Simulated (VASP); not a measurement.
# Co (Pm-3m) in VASP: notebook, part 2 of 2

VASP 6.6.1. The steps go on from the part before.

## 4. Relaxation of cell and atoms, revPBE, collinear spin, ferromagnetic start

This run uses another cell than the first one, of 11.96 Å³/atom, 0.844 times its volume.

Input file INCAR:

```
SYSTEM = Co
PREC = Accurate
ENCUT = 600
EDIFF = 1E-6
ISMEAR = -1
SIGMA = 0.05
LREAL = .FALSE.
LASPH = .TRUE.
NELM = 150
ALGO = Normal
ISIF = 3
LWAVE = .FALSE.
LCHARG = .FALSE.
ISPIN = 2
MAGMOM = 1.7
LORBIT = 11
LMAXMIX = 4
GGA = RE
IBRION = 2
NSW = 80
EDIFFG = -0.01
```

Input file KPOINTS:

```
Automatic mesh
0
G
  14 14 14
  0 0 0
```

Input file POSCAR:

```
Co
1.0
    2.2868488050      0.0000000000      0.0000000000
    0.0000000000      2.2868488050      0.0000000000
    0.0000000000      0.0000000000      2.2868488050
Co
1
Direct
    0.0000000000      0.0000000000      0.0000000000
```

Potentials or basis: VASP PAW PBE potentials, release 64 (Co).

Command:

```
$ cat potpaw_PBE.64/Co/POTCAR > POTCAR
$ mpirun -np 1 vasp_std > vasp.out
```

OUTCAR:

```text
SYSTEM = Co
   PREC = Accurate
   ENCUT = 600
   EDIFF = 1E-6
   ISMEAR = -1
   LREAL = .FALSE.
   LASPH = .TRUE.
   NELM = 150
   ISIF = 3
   ISPIN = 2
   LORBIT = 11
   GGA = RE
   IBRION = 2
   NSW = 80
   EDIFFG = -0.01

 ion  position               nearest neighbor table
   1  0.000  0.000  0.000-

  LATTYP: Found a simple cubic cell.
 ALAT       =     2.2868488050

  Lattice vectors:

 A1 = (   2.2868488050,   0.0000000000,   0.0000000000)
 A2 = (   0.0000000000,   2.2868488050,   0.0000000000)
 A3 = (   0.0000000000,   0.0000000000,   2.2868488050)

Analysis of symmetry for initial positions (statically):
=====================================================================
 Subroutine PRICEL returns:
 Original cell was already a primitive cell.

 Routine SETGRP: Setting up the symmetry group for a
 simple cubic supercell.

 Subroutine GETGRP returns: Found 48 space group operations
 (whereof 48 operations were pure point group operations)
[... 299 lines left out ...]

 k-point     1 :       0.0000    0.0000    0.0000
  band No.  band energies     occupation
      1       0.1401      1.00000
      2       3.9790      1.00000
      3       3.9790      1.00000
      4       7.0089      1.00000
      5       7.0089      1.00000
      6       7.0089      1.00000
      7      26.8687      0.00000
      8      26.8687      0.00000
      9      26.8687      0.00000
[... 265 lines left out ...]
 k-point    24 :       0.3571    0.2143    0.0000
  band No.  band energies     occupation
      1       3.7195      1.00000
      2       4.5712      1.00000
      3       5.4517      1.00000
      4       6.2117      1.00000
      5       6.6975      1.00000
      6       7.2322      1.00000
      7      15.1083      0.00000
      8      22.9736      0.00000
      9      30.1445      0.00000

 [... further k-points ...]

 spin component 2

 k-point     1 :       0.0000    0.0000    0.0000
  band No.  band energies     occupation
      1       0.2564      1.00000
      2       5.3206      1.00000
      3       5.3206      1.00000
      4       9.4291      0.00000
      5       9.4291      0.00000
      6       9.4292      0.00000
      7      27.2274      0.00000
      8      27.2274      0.00000
      9      27.2274      0.00000
[... 304 lines left out ...]
  FREE ENERGIE OF THE ION-ELECTRON SYSTEM (eV)
  ---------------------------------------------------
  free  energy   TOTEN  =        -5.8906396729 eV

  energy  without entropy=       -5.8774170339  energy(sigma->0) =       -5.88402835

 reached required accuracy - stopping structural energy minimisation

 total charge

# of ion       s       p       d       tot
------------------------------------------
    1        0.487   0.395   7.252   8.134

 magnetization (x)

# of ion       s       p       d       tot
------------------------------------------
    1        0.006  -0.010   1.903   1.899
```

OSZICAR:

```text
N       E                     dE             d eps       ncg     rms          rms(c)
DAV:   1     0.240822843769E+02    0.24082E+02   -0.46107E+03  4344   0.130E+03
DAV:   2    -0.599813296922E+01   -0.30080E+02   -0.29093E+02  4368   0.158E+02
[... 35 lines left out ...]
       N       E                     dE             d eps       ncg     rms          rms(c)
DAV:   1    -0.589100184812E+01   -0.36807E-03   -0.67442E-03  4562   0.138E+00    0.150E-01
DAV:   2    -0.589072770014E+01    0.27415E-03   -0.46288E-03  4558   0.100E+00    0.110E-01
DAV:   3    -0.589064835923E+01    0.79341E-04   -0.54357E-04  4563   0.368E-01    0.455E-02
DAV:   4    -0.589064381169E+01    0.45475E-05   -0.15137E-06  3960   0.181E-02    0.139E-02
DAV:   5    -0.589063977731E+01    0.40344E-05   -0.50224E-06  2530   0.180E-02    0.255E-03
DAV:   6    -0.589063967292E+01    0.10439E-06   -0.21651E-07  2177   0.493E-03
   4 F= -.58906397E+01 E0= -.58840284E+01  d E =-.457529E-01  mag=     1.8862
```

Run time: 87 s. Hardware: 1 thread of Intel Xeon Platinum 8375C at 2.90GHz (Ice Lake), shared host; peak memory 0.15 GiB.

What came out:

```
Free energy                                           : -5.8906 eV
Relaxed volume                                        : 13.06 Å³/atom
Relaxed cell                                          : a = 2.355 Å, b = 2.355 Å, c = 2.355 Å, α = 90.00°, β = 90.00°, γ = 90.00°
Space group after relaxing (to 0.05 Å)                : Pm-3m (No. 221)
Energy gained by relaxing                             : 45.8 meV/atom
Ionic steps                                           : 4
Pressure after relaxing                               : 0.1 GPa
Net moment                                            : 1.89 μB per cell
Site moments                                          : Co +1.90 μB
Valence electrons inside the program's atomic spheres : Co 8.13
```

Step by step:
```
step  energy change (eV)  largest force (eV/Å)  pressure (GPa)  volume (Å³)
   1              0.0000                0.0000           13.68        11.96
   2             -0.0288                0.0000           -6.85        13.82
   3             -0.0457                0.0000           -0.17        13.08
   4             -0.0458                0.0000            0.11        13.06
```

Final structure:
```
CELL_PARAMETERS angstrom
2.35480 0.00000 0.00000
0.00000 2.35480 0.00000
0.00000 0.00000 2.35480
ATOMIC_POSITIONS crystal
Co 0.00000 0.00000 0.00000
```

Caveat: the PAW data sets were made with another functional, which shifts forces and pressure a little.

## 5. Single point, revPBE, collinear spin, ferromagnetic start

This run uses another cell than the first one, of 13.12 Å³/atom, 0.926 times its volume.

Input file INCAR:

```
ALGO     = Normal         # electronic algorithm
EDIFF    = 1E-6           # SCF threshold, eV
ENCUT    = 520            # plane-wave cutoff, eV
GGA      = RE             # functional
ISIF     = 2              # what is computed and relaxed
ISMEAR   = -1             # smearing method
ISPIN    = 2              # spin polarisation
LASPH    = T              # aspherical terms in the spheres
LCHARG   = F              # write CHGCAR
LMAXMIX  = 4              # l up to which the mixer works
LORBIT   = 11             # projections on sites
LREAL    = F              # projectors in reciprocal space
LWAVE    = F              # write WAVECAR
MAGMOM   = 1.922          # initial moments
NBANDS   = 14             # bands
NELM     = 150            # most SCF steps
PREC     = Accurate       # precision mode
SIGMA    = 0.05           # smearing width, eV
```

Input file KPOINTS:

```
k-points
0
Gamma
  22 22 22
```

Input file POSCAR:

```
Co
1.0
    2.3585104281      0.0000000000      0.0000000000
    0.0000000000      2.3585104281      0.0000000000
    0.0000000000      0.0000000000      2.3585104281
Co
1
Direct
    0.0000000000      0.0000000000      0.0000000000
```

Command:

```
$ cat potpaw_PBE.64/Co/POTCAR > POTCAR
$ mpirun -np 1 vasp_std > vasp.out
```

Run time: 2.2 min. Hardware: 1 thread of Intel Xeon Platinum 8375C at 2.90GHz (Ice Lake), shared host; peak memory 0.21 GiB.

Results (log left out):

```
Free energy                                           : -5.8923 eV
Pressure                                              : -0.6 GPa
Net moment                                            : 1.89 μB per cell
Site moments                                          : Co +1.90 μB
Valence electrons inside the program's atomic spheres : Co 8.13
```

Levels at points of the mesh, in eV from the Fermi level:
Spin up:
```
           k point  band 2  band 3  band 4  band 5  band 6  band 7  band 8  band 9
(0.00, 0.00, 0.00)   -4.28   -4.28   -1.27   -1.27   -1.27   18.55   18.55   18.55
(0.50, 0.00, 0.00)   -3.85   -2.32   -2.32   -1.34   -1.18    3.25   23.12   25.54
(0.50, 0.50, 0.00)   -3.45   -2.11   -2.11   -0.18    4.77    4.77   10.56   10.94
(0.50, 0.50, 0.50)   -4.17   -4.17   -0.12   -0.12   11.27   11.27   11.27   12.92
```
Spin down:
```
           k point  band 1  band 2  band 3  band 4  band 5  band 6  band 7  band 8
(0.00, 0.00, 0.00)   -7.99   -2.93   -2.93    1.15    1.15    1.15   18.90   18.90
(0.50, 0.00, 0.00)   -3.55   -2.42   -1.35   -0.06   -0.06    1.26    4.44   22.90
(0.50, 0.50, 0.00)   -3.52   -2.09    0.19    0.19    1.59    4.92    4.92   11.22
(0.50, 0.50, 0.50)   -2.35   -2.35   -2.35    1.65    1.65   11.63   11.63   11.63
```

Caveat: the PAW data sets were made with another functional, which shifts forces and pressure a little.

## 6. Single point, revPBE (volume scaled by 0.92)

Input file INCAR:

```
SYSTEM = Co
  PREC = Accurate
  ENCUT = 600
  EDIFF = 1E-6
  ISMEAR = -1
  SIGMA = 0.1
  LREAL = .FALSE.
  LASPH = .TRUE.
  NELM = 120
  ALGO = Normal
  ISIF = 2
  LWAVE = .FALSE.
  LCHARG = .TRUE.
  GGA = RE
  LELF = .TRUE.
  LVHAR = .TRUE.
  NBANDS = 14
  GGA_COMPAT = .FALSE.
```

Input file KPOINTS:

```
regular mesh
0
G
  15 15 15
  0 0 0
```

Input file POSCAR:

```
Co
1.0
    2.2368331903      0.0000000000      0.0000000000
    0.0000000000      2.2368331903      0.0000000000
    0.0000000000      0.0000000000      2.2368331903
Co
1
Direct
    0.0000000000      0.0000000000      0.0000000000
```

Potentials or basis: VASP PAW PBE potentials, release 64 (Co_sv).

Command:

```
$ cat potpaw_PBE.64/Co_sv/POTCAR > POTCAR
$ mpirun -np 1 vasp_std > vasp.out
```

Wall time 15 s (1 thread of AMD EPYC 9R45 (Zen 5), shared host); peak memory 0.1 GiB.

Results (log left out):

- Free energy: -5.6387 eV
- Pressure: 13.8 GPa

Levels at points of the mesh, in eV from the Fermi level:
| k point | band 6 | band 7 | band 8 | band 9 | band 10 | band 11 | band 12 | band 13 |
| --- | --- | --- | --- | --- | --- | --- | --- | --- |
| (0.00, 0.00, 0.00) | -3.92 | -3.92 | 0.54 | 0.54 | 0.54 | 20.96 | 20.96 | 20.96 |

Caveat: the cell differs from its parent crystal (volume scaled by 0.92); the PAW data sets were made with another functional, which shifts forces and pressure a little; the run has no spin polarisation. Spin polarisation is off, so any magnetic state and its effect on volume and gap are missing.

## 7. The runs side by side

| task | potentials or basis | spin | cell | k mesh | cutoff (eV) | smearing | second run | gap on the mesh (eV) | pressure (GPa) | moment (μB) |
| --- | --- | --- | --- | --- | --- | --- | --- | --- | --- | --- |
| single point | VASP PAW PBE potentials, release 64 (Co) | collinear, ferromagnetic start | a = 2.420 Å, 1 atom | 15 × 15 × 15 | 520 | fermi-dirac 0.05 eV | - | none | -9.2 | 1.93 |
| single point | VASP PAW PBE potentials, release 64 (Co) | collinear, ferromagnetic start | a = 2.449 Å, 1 atom | 15 × 15 × 15 | 520 | fermi-dirac 0.05 eV | - | none | -12.4 | 1.95 |
| relaxation of cell and atoms | VASP PAW PBE potentials, release 64 (Co) | collinear, ferromagnetic start | relaxed from a = 2.287 Å, 1 atom | 14 × 14 × 14 | 600 | fermi-dirac 0.05 eV | - | none | 0.1 | 1.89 |
| single point | VASP PAW PBE potentials, release 64 (Co) | collinear, ferromagnetic start | a = 2.359 Å, 1 atom | 22 × 22 × 22 | 520 | fermi-dirac 0.05 eV | - | none | -0.6 | 1.89 |
| single point | VASP PAW PBE potentials, release 64 (Co_sv) | off | a = 2.237 Å, 1 atom | 15 × 15 × 15 | 600 | fermi-dirac 0.1 eV | valence_matched | none | 13.8 | - |

Alike in all rows: level revPBE.

Caveats: the PAW data sets were made with another functional, which shifts forces and pressure a little.

Total energies depend on the potentials used, so only differences within one code and one set of settings carry meaning.
